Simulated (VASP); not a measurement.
# Al31SiAs32 (a cell with a defect) in VASP: single point with PBEsol

Aim: the single point of Al31SiAs32 (a cell with a defect) with PBEsol.

Everything below comes from runs of VASP 6.6.1. Logs are shortened: lines on timing, memory, paths and dates and some standing lists are left out, and cuts for length are marked.

## Step 1: The cell of the first run

The cell holds a defect, 64 atoms: a = 11.348 Å, b = 11.348 Å, c = 11.348 Å, α = 90.00°, β = 90.00°, γ = 90.00°.

## Step 2: Single point, PBEsol

The input, INCAR:

```
SYSTEM = Al31SiAs32
  PREC = Accurate
  ENCUT = 400
  EDIFF = 1E-6
  ISMEAR = -1
  SIGMA = 0.05
  LREAL = Auto
  LASPH = .TRUE.
  NELM = 120
  ALGO = Normal
  ISIF = 2
  LWAVE = .FALSE.
  LCHARG = .FALSE.
  GGA = PS
  NBANDS = 166
  NELECT = 256.0
  ISYM = 0
  GGA_COMPAT = .FALSE.
```

The input, KPOINTS:

```
Automatic mesh
0
Gamma
  1 1 1
  0.25 0.25 0.25
```

The input, POSCAR:

```
Al31SiAs32
1.0
   11.3481970000      0.0000000000      0.0000000000
    0.0000000000     11.3481970000      0.0000000000
    0.0000000000      0.0000000000     11.3481970000
Al Si As
31 1 32
Direct
    0.0002350000      0.9998160000      0.0000190000
    0.0004360000      0.9999510000      0.4998430000
    0.0004050000      0.4997480000      0.0002400000
    0.0001530000      0.4999710000      0.4998950000
    0.5000870000      0.0002280000      0.0003610000
    0.5002240000      0.9998770000      0.5000090000
    0.5003080000      0.4999900000      0.0003250000
    0.2494730000      0.2492600000      0.9994010000
    0.2501330000      0.2499320000      0.4970710000
    0.2500570000      0.7502460000      0.0005010000
    0.2503020000      0.7497360000      0.5026420000
    0.7504030000      0.2497940000      0.0004850000
    0.7502380000      0.2501380000      0.5022960000
    0.7507060000      0.7503350000      0.9998380000
    0.7507850000      0.7504370000      0.4979180000
    0.2497500000      0.9990720000      0.2494470000
    0.2499830000      0.0005600000      0.7503300000
    0.2499680000      0.4969970000      0.2500030000
    0.2502310000      0.5025230000      0.7499480000
    0.7505870000      0.0000870000      0.2499440000
    0.7504240000      0.9999280000      0.7503640000
    0.7502660000      0.5022070000      0.2500020000
    0.7506000000      0.4976920000      0.7506470000
    0.9993880000      0.2493430000      0.2495180000
    0.0006840000      0.2498020000      0.7503570000
    0.0008880000      0.7501890000      0.2499040000
    0.0003870000      0.7504280000      0.7505790000
    0.4972760000      0.2498700000      0.2498280000
    0.5026210000      0.2499970000      0.7499270000
    0.5025850000      0.7495720000      0.2502500000
    0.4980190000      0.7503470000      0.7504060000
    0.5003660000      0.5002310000      0.5003840000
    0.1251050000      0.1247530000      0.1251180000
    0.1263610000      0.1261450000      0.6248900000
    0.1264640000      0.6248580000      0.1261130000
    0.1244450000      0.6250970000      0.6252210000
    0.6253540000      0.1260320000      0.1264410000
    0.6253770000      0.1244640000      0.6250130000
    0.6256040000      0.6251950000      0.1244190000
    0.6224670000      0.6219820000      0.6221460000
    0.3748600000      0.3746210000      0.1240170000
    0.3783240000      0.3782110000      0.6217460000
    0.3756920000      0.8739160000      0.1260440000
    0.3752570000      0.8757610000      0.6253520000
    0.8743440000      0.3751250000      0.1258800000
    0.8759440000      0.3751240000      0.6252330000
    0.8755520000      0.8750020000      0.1252780000
    0.8748840000      0.8745510000      0.6255170000
    0.3749930000      0.1239530000      0.3747510000
    0.3755310000      0.1260030000      0.8741850000
    0.3782870000      0.6213880000      0.3783360000
    0.3753830000      0.6251380000      0.8758680000
    0.8742720000      0.1257180000      0.3753790000
    0.8753670000      0.1251190000      0.8752930000
    0.8759770000      0.6252120000      0.3750420000
    0.8749400000      0.6252150000      0.8745340000
    0.1241040000      0.3745410000      0.3747740000
    0.1262870000      0.3752810000      0.8740950000
    0.1263720000      0.8739480000      0.3754340000
    0.1256810000      0.8752260000      0.8753220000
    0.6216000000      0.3782290000      0.3782070000
    0.6252980000      0.3750230000      0.8758250000
    0.6254270000      0.8755470000      0.3751390000
    0.6254420000      0.8745560000      0.8746720000
```

Potentials or basis: VASP PAW PBE potentials, release 64 (Al, Si, As).

Command:

```sh
$ cat potpaw_PBE.64/Al/POTCAR potpaw_PBE.64/Si/POTCAR potpaw_PBE.64/As/POTCAR > POTCAR
$ mpirun -np 1 vasp_std > vasp.out
```

OUTCAR:

```text
SYSTEM = Al31SiAs32
   PREC = Accurate
   ENCUT = 400
   EDIFF = 1E-6
   ISMEAR = -1
   LREAL = Auto
   LASPH = .TRUE.
   NELM = 120
   ISIF = 2
   GGA = PS
   NELECT = 256.0
   ISYM = 0

 ion  position               nearest neighbor table
   1  0.000  1.000  0.000-  60 2.46  47 2.46  54 2.46  33 2.46
   2  0.000  1.000  0.500-  59 2.47  53 2.47  48 2.47  34 2.47
   3  0.000  0.500  0.000-  45 2.47  58 2.47  56 2.47  35 2.47
   4  0.000  0.500  0.500-  55 2.45  46 2.45  57 2.45  36 2.46
   5  0.500  0.000  0.000-  43 2.47  50 2.47  64 2.47  37 2.47
   6  0.500  1.000  0.500-  63 2.45  44 2.45  49 2.45  38 2.46
[... 56 lines left out ...]
  63  0.625  0.876  0.375-  15 2.45  30 2.45   6 2.45  20 2.46
  64  0.625  0.875  0.875-  14 2.45  21 2.45  31 2.46   5 2.47

IMPORTANT INFORMATION: All symmetrisations will be switched off!
NOSYMM: (Re-)initialisation of all symmetry stuff for point group C_1.

----------------------------------------------------------------------------------------

                                     Primitive cell

  volume of cell :    1461.4387

  direct lattice vectors                    reciprocal lattice vectors
    11.348197000  0.000000000  0.000000000     0.088119725  0.000000000  0.000000000
     0.000000000 11.348197000  0.000000000     0.000000000  0.088119725  0.000000000
     0.000000000  0.000000000 11.348197000     0.000000000  0.000000000  0.088119725

  length of vectors
    11.348197000 11.348197000 11.348197000     0.088119725  0.088119725  0.088119725

  position of ions in fractional coordinates (direct lattice)
     0.000235000  0.999816000  0.000019000
     0.000436000  0.999951000  0.499843000
     0.000405000  0.499748000  0.000240000
     0.000153000  0.499971000  0.499895000
     0.500087000  0.000228000  0.000361000
     0.500224000  0.999877000  0.500009000
[... 56 lines left out ...]
     0.625427000  0.875547000  0.375139000
     0.625442000  0.874556000  0.874672000

  ion indices of the primitive-cell ions
   primitive index   ion index
                 1           1
                 2           2
                 3           3
                 4           4
                 5           5
                 6           6
[... 56 lines left out ...]
                63          63
                64          64

----------------------------------------------------------------------------------------

 KPOINTS: Automatic mesh

Automatic generation of k-mesh.
 Grid dimensions read from file:
 generate k-points for:    1    1    1

[... 47 lines left out ...]
   NFREE  =      0    steps in history (QN), initial steepest desc. (CG)
   ISIF   =      2    stress and relaxation
   ISYM   =      0    0-nonsym 1-usesym 2-fastsym
   POTIM  = 0.5000    time-step for ionic-motion
   TEBEG  =    0.0;   TEEND  =   0.0 temperature during run
   PSTRESS=    0.0 pullay stress
   NELECT =     256.0000    total number of electrons
   NUPDOWN=      -1.0000    fix difference up-down
   EMIN   =  10.00;   EMAX   =-10.00  energy-range for DOS
   EFERMI =   0.00;   METHOD = LEGACY
   ISMEAR =    -1;   SIGMA  =   0.05  broadening in eV -4-tet -1-fermi 0-gaus
   EFERMI_NEDOS =   21; number of points for ismear=-14 and -15
   IALGO  =     38    algorithm
   IMIX   =      4    mixing-type and parameters
     AMIX     =   0.40;   BMIX     =  1.00
     AMIX_MAG =   1.60;   BMIX_MAG =  1.00
  volume/ion in A,a.u.               =      22.83       154.10
  Fermi-wavevector in a.u.,A,eV,Ry     =   0.915998  1.730986 11.416005  0.839053
  Thomas-Fermi vector in A             =   2.040804
   LORBIT       =      0    0 simple, 1 ext, 2 COOP (PROOUT), +10 PAW based schemes
   GGA     = PS    functional components
   LHFCALC =     F    Hartree Fock is set to
   AEXX    =    0.0000 exact exchange contribution
   IVDW    =     0    specifies the selected vdW correction
   LEPSILON=     F    determine dielectric tensor
   LRPA    =     F    only Hartree local field effects (RPA)
 non-spin polarized calculation
  energy-cutoff  :      400.00
  volume of cell :     1461.44
 maximum number of plane-waves:     26559
 NGX is ok and might be reduce to    80
   NGX = 37   NGY = 37   NGZ = 37

 number of electron     255.9999994 magnetization

 Free energy of the ion-electron system (eV)
  ---------------------------------------------------
  ext. energy  EPLUGINS =         0.00000000
  ---------------------------------------------------
  free energy    TOTEN  =      -327.27614597 eV

  energy without entropy =     -327.27614588  energy(sigma->0) =     -327.27614593

 E-fermi :   4.4965     XC(G=0):  -9.1595

 val. band max:        3.5852018710   @ k =  -0.2500  -0.2500   0.2500
 cond. band min:       5.3833598411   @ k =   0.2500  -0.2500   0.2500
 fundamental gap:      1.7981579701
 Fermi energy:         4.4964828751

 k-point     1 :       0.2500    0.2500    0.2500
  band No.  band energies     occupation
      1      -8.2106      2.00000
      2      -7.7699      2.00000
      3      -7.5563      2.00000
      4      -7.5556      2.00000
      5      -7.3286      2.00000
      6      -7.2238      2.00000
[... 561 lines left out ...]
    139       6.4755      0.00000
    140       6.5080      0.00000
 [bands above 140 left out]

------------------------ aborting loop because EDIFF is reached ----------------------------------------

  FORCE on cell =-STRESS in cart. coord.  units (eV):
  Direction    XX          YY          ZZ          XY          YZ          ZX
  --------------------------------------------------------------------------------------
  -------------------------------------------------------------------------------------
  Total       -7.5580882     -7.5579696     -7.5703261     -0.2342148     -0.2764665     -0.2334529
  in kB       -8.2859429     -8.2858130     -8.2993594     -0.2567700     -0.3030907     -0.2559347
  external PRESSURE =      -8.2903718 kB  Pullay stress =       0.0000000 kB

 VOLUME and BASIS-vectors are now :
 -----------------------------------------------------------------------------
  energy-cutoff  :      400.00
  volume of cell :     1461.44
      direct lattice vectors                 reciprocal lattice vectors
    11.348197000  0.000000000  0.000000000     0.088119725  0.000000000  0.000000000
     0.000000000 11.348197000  0.000000000     0.000000000  0.088119725  0.000000000
     0.000000000  0.000000000 11.348197000     0.000000000  0.000000000  0.088119725

 POSITION                                       TOTAL-FORCE (eV/Angst)
 -----------------------------------------------------------------------------------
      0.00267     11.34611      0.00022        -0.003113      0.011758      0.004247
      0.00495     11.34764      5.67232         0.011352      0.017478      0.034615
      0.00460      5.67124      0.00272         0.014476      0.027271      0.003168
      0.00174      5.67377      5.67291         0.004986      0.004195      0.012696
      5.67509      0.00259      0.00410         0.031475      0.009771      0.006396
      5.67664     11.34680      5.67420         0.002779      0.011821      0.005002
[... 56 lines left out ...]
      7.09747      9.93588      4.25715        -0.012793      0.000326     -0.006369
      7.09764      9.92463      9.92595        -0.016271     -0.021257     -0.022254
 -----------------------------------------------------------------------------------
    total drift:                                0.039584      0.003237      0.013362

  FREE ENERGIE OF THE ION-ELECTRON SYSTEM (eV)
  ---------------------------------------------------
  free  energy   TOTEN  =      -327.2761459689 eV

  energy  without entropy=     -327.2761458826  energy(sigma->0) =     -327.27614593
```

Wall time 39 min (1 thread of Intel Xeon 8259CL, shared host); peak memory 1.2 GiB.

Results:

| Item | Value |
| --- | --- |
| Free energy | -327.2761 eV |
| Largest force | 0.042 eV/Å |

Forces on the atoms (eV/Å):
```
Al  -0.003  0.012  0.004
Al   0.011  0.017  0.035
Al   0.014  0.027  0.003
Al   0.005  0.004  0.013
Al   0.031  0.010  0.006
Al   0.003  0.012  0.005
Al  -0.002  0.004 -0.005
Al   0.019  0.017  0.024
Al   0.016  0.001  0.010
Al   0.017  0.000 -0.010
Al   0.020  0.014  0.024
Al   0.003 -0.011 -0.015
Al  -0.003  0.016  0.029
Al   0.016  0.017  0.017
Al  -0.006 -0.009  0.000
Al   0.016  0.033  0.018
Al   0.011 -0.009  0.001
Al   0.018 -0.004  0.005
Al   0.022  0.023  0.014
Al   0.003 -0.004 -0.003
Al   0.018  0.021  0.018
Al  -0.002  0.033  0.026
Al   0.000 -0.001 -0.015
Al   0.026 -0.001  0.010
Al  -0.017 -0.002  0.000
Al  -0.015  0.002  0.000
Al   0.007  0.014  0.009
Al   0.004  0.006  0.019
Al   0.024  0.018  0.005
Al   0.032  0.015  0.012
Al   0.003 -0.006  0.001
Si   0.008 -0.006  0.002
As  -0.016 -0.004 -0.018
As  -0.010 -0.007 -0.004
As  -0.015 -0.005 -0.001
As  -0.014 -0.014 -0.015
As  -0.012 -0.004 -0.020
As  -0.011 -0.024 -0.007
As  -0.018 -0.022 -0.012
As   0.005  0.021  0.017
As  -0.003  0.004 -0.011
As  -0.014 -0.015  0.002
As  -0.017 -0.014  0.003
As  -0.009 -0.001 -0.016
As  -0.011 -0.011  0.004
As   0.001 -0.014 -0.007
As  -0.003 -0.005 -0.010
As  -0.020 -0.024 -0.021
As  -0.004 -0.016 -0.001
As  -0.011 -0.006 -0.013
As  -0.015  0.019 -0.015
As  -0.010 -0.013  0.000
As  -0.006  0.003 -0.013
As   0.000 -0.008 -0.010
As  -0.001 -0.014 -0.013
As  -0.023 -0.018 -0.014
As  -0.015  0.011  0.000
As  -0.009 -0.015 -0.009
As  -0.006 -0.016 -0.015
As  -0.020 -0.005 -0.006
As   0.024 -0.017 -0.016
As  -0.008 -0.009  0.009
As  -0.013  0.000 -0.006
As  -0.016 -0.021 -0.022
```

Caveat: the cell carries a net charge on a neutralising background, which shifts energy and pressure; the cell is charged against a uniform background, so pressure and absolute levels hang on convention; the PAW data sets were made with another functional, which shifts forces and pressure a little.
